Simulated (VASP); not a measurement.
Here is a VASP 6.6.1 calculation.

The input INCAR:

```
SYSTEM = CsRu4
PREC     = Accurate       ! precision mode
ENCUT    = 520            ! plane-wave cutoff, eV
EDIFF    = 1E-6           ! SCF threshold, eV
ISMEAR   = 0              ! smearing method
SIGMA    = 0.1            ! smearing width, eV
LREAL    = .False.        ! projectors in reciprocal space
LASPH    = .True.         ! aspherical terms in the spheres
NELM     = 60             ! most SCF steps
ALGO     = Fast           ! electronic algorithm
ISIF     = 2              ! what is computed and relaxed
LWAVE    = .False.        ! write WAVECAR
LCHARG   = .False.        ! write CHGCAR
GGA      = PE             ! functional
NBANDS   = 40             ! bands
```

File KPOINTS:

```
regular mesh
0
Gamma
  8 8 4
  0 0 0
```

Contents of POSCAR:

```
CsRu4
1.0
    3.4137253486     -2.0807583015      0.0032204477
    3.4137253486      2.0807583015      0.0032204477
   -0.0141537276      0.0000000000      8.5741881591
Cs Ru
1 4
Direct
    0.0000000000      0.0000000000      0.0000000000
    0.3345024640      0.3345024640      0.6612297058
    0.6654975360      0.6654975360      0.3387702942
    0.6761784898      0.6761784898      0.6183023902
    0.3238215102      0.3238215102      0.3816976098
```

Potentials or basis: VASP PAW PBE potentials, release 64 (Cs_sv, Ru_pv).

Launch:

```bash
$ cat potpaw_PBE.64/Cs_sv/POTCAR potpaw_PBE.64/Ru_pv/POTCAR > POTCAR
$ mpirun -np 1 vasp_std > vasp.out
```

(1) Estimate the largest force.

(2) Estimate the pressure.

(3) Predict the band gap on the k mesh.

Results:

(1) 0.045 eV/Å.

(2) 3.3 GPa.

(3) zero (an odd number of electrons rules out a gap without spin polarisation).

Caveat: the cell stands under pressure; spin-orbit coupling is left out, which moves the levels of the heavy elements.

Run time: the PBE single point behind this (5 atoms in its input) took 4.8 min on one MPI rank of Intel Xeon 6975P-C (Granite Rapids). The host was shared, so the time is rough.
